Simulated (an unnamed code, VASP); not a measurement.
# AlNi in VASP and in the unnamed code

```
Al Ni
1.0
    -2.02133    2.02135    0.00000
    -2.02133   -2.02135   -2.86941
    -2.02133   -2.02135    2.86941
Al Ni
2 2
Cartesian
  0.1207 0.1276 -0.1424
  -2.1420 -2.1490 0.1424
  -3.8847 -2.0806 -1.5176
  -2.1793 0.0593 -1.3518
```

Alike in both runs: task relaxation of cell and atoms; functional PBEsol; k mesh 12 × 8 × 8; occupations gaussian, width 0.15 eV; no spin polarisation.

|  | VASP | unnamed code |
| --- | --- | --- |
| version | VASP 6.6.1 | unnamed code |
| potentials or method | VASP PAW PBE potentials, release 64 (Al, Ni) | scalar-relativistic, plane waves, PAW |
| plane-wave cutoff (eV) | 600 | 420 |
| valence electrons in the cell | 26 | 42 |

VASP gave:

| Property | Result |
| --- | --- |
| gap on the k mesh at the Fermi level, each at its own relaxed structure (eV) | none |
| relaxed volume (Å³/atom) | 11.73 |
| relaxed length of the cell vector where the two differ most in proportion (Å) | 2.853 |

Problem. What did the unnamed code give for the same quantities?

Solution. gap on the k mesh at the Fermi level, each at its own relaxed structure (eV): none; relaxed volume (Å³/atom): 11.72; relaxed length of the cell vector where the two differ most in proportion (Å): 2.850.

VASP's potentials were made for PBE, not for PBEsol. A gap of «none» marks a metal or a gap that the smearing closes. VASP's potentials hold 26 valence electrons a cell and the unnamed code's 42, so a difference there can come from the potentials and not from the codes.

Time and hardware:

- unnamed code: 42 s of wall time on 2 threads of an Intel Xeon 6975P-C (Granite Rapids), started by `dft run input.yaml --threads 2 --pin off --max-ram 5120MiB --backend cpu --events-out ev --progress --plain --runs-dir out`.

Each time is that of a single run on a shared host, so it is rough. The unnamed code's time covers its whole relaxation, of 6 steps. The unnamed code was a development build.
